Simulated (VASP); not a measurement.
A run of VASP 6.6.1 is set up as follows.

Contents of INCAR:

```
ALGO = Normal
EDIFF = 1E-6
ENCUT = 520
GGA = PE
ISIF = 2
ISMEAR = -1
ISPIN = 2
LASPH = T
LCHARG = T
LDAU = T
LDAUJ = 0 0 0
LDAUL = -1 -1 3
LDAUPRINT = 1
LDAUTYPE = 2
LDAUU = 0 0 3.7
LELF = T
LMAXMIX = 6
LORBIT = 11
LREAL = Auto
LVHAR = T
LWAVE = F
MAGMOM = 0 0 0 0 0 0 0 0 0 0 0 0 0 0 0 0
NBANDS = 103
NELM = 150
PREC = Accurate
SIGMA = 0.01
```

File KPOINTS:

```
k-points
0
Gamma
  2 2 2
```

POSCAR

```
YbPb7Se8
1.0
    0.0000000000      6.1170000000      6.1170000000
    6.1170000000      0.0000000000      6.1170000000
    6.1170000000      6.1170000000      0.0000000000
Se Pb Yb
8 7 1
Direct
    0.2500000000      0.2500000000      0.2500000000
    0.2500000000      0.2500000000      0.7500000000
    0.2500000000      0.7500000000      0.2500000000
    0.2500000000      0.7500000000      0.7500000000
    0.7500000000      0.2500000000      0.2500000000
    0.7500000000      0.2500000000      0.7500000000
    0.7500000000      0.7500000000      0.2500000000
    0.7500000000      0.7500000000      0.7500000000
    0.0000000000      0.0000000000      0.0000000000
    0.0000000000      0.0000000000      0.5000000000
    0.0000000000      0.5000000000      0.0000000000
    0.0000000000      0.5000000000      0.5000000000
    0.5000000000      0.0000000000      0.5000000000
    0.5000000000      0.5000000000      0.0000000000
    0.5000000000      0.5000000000      0.5000000000
    0.5000000000      0.0000000000      0.0000000000
```

Potentials or basis: VASP PAW PBE potentials, release 64 (Se, Pb_d, Yb).

Launch:

```sh
$ cat potpaw_PBE.64/Se/POTCAR potpaw_PBE.64/Pb_d/POTCAR potpaw_PBE.64/Yb/POTCAR > POTCAR
$ mpirun -np 1 vasp_std > vasp.out
```

**Question.** Predict the band gap on the k mesh.

**Answer.** 0.27 eV.

**Question.** What does it give for the net moment?

**Answer.** 0.00 μB per cell.

Forces on the atoms (eV/Å):
```
Se  -0.414  0.000  0.000
Se   0.000  0.414  0.000
Se   0.000  0.000  0.414
Se   0.000  0.000  0.000
Se   0.000  0.000  0.000
Se   0.000  0.000 -0.414
Se   0.000 -0.414  0.000
Se   0.414  0.000  0.000
Pb   0.000  0.000  0.000
Pb   0.000  0.000  0.000
Pb   0.000  0.000  0.000
Pb   0.000  0.000  0.000
Pb   0.000  0.000  0.000
Pb   0.000  0.000  0.000
Pb   0.000  0.000  0.000
Yb   0.000  0.000  0.000
```

Caveat: the k points lie up to 0.44 Å⁻¹ apart; spin-orbit coupling is left out, which moves the levels of the heavy elements.

Time and hardware: the PBE+U single point behind this (16 atoms in its input) needed 58 min of wall time on one MPI rank of Intel Xeon 6975P-C (Granite Rapids). The host was shared, so the time is rough.
